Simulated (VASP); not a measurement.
Crystal: CmAs.

```
Cm As
1.0
     0.00000    2.95050    2.95050
     2.95050    0.00000    2.95050
     2.95050    2.95050    0.00000
Cm As
1 1
Direct
  0.50000 0.50000 0.50000
  0.00000 0.00000 0.00000
```

Program: VASP 6.6.1. Alike in all runs: spin collinear; cell as given; k mesh 11 × 11 × 11; cutoff (eV) 520; smearing fermi-dirac 0.05 eV.

Question: Order these runs on this cell by their pressure, lowest first.
A. level PBEsol; potentials or basis VASP PAW PBE potentials, release 64 (Cm, As)
B. level LDA; potentials or basis VASP PAW LDA potentials, release 64 (Cm, As)
C. level PBE; potentials or basis VASP PAW PBE potentials, release 64 (Cm, As)

Answer: B (-5.6 GPa), A (-3.3 GPa), C (0.6 GPa).

Caveats: the magnetic or orbital state may not be the lowest; the cell stands under tension (at least some runs); the PAW data sets were made with another functional, which shifts forces and pressure a little (at least some runs).

Run times: 3 timed runs behind this (inputs of 2 atoms) needed 85 to 93 s of wall time each, on one MPI rank of Intel Xeon 6975P-C (Granite Rapids). The hosts were shared, so the times are rough.
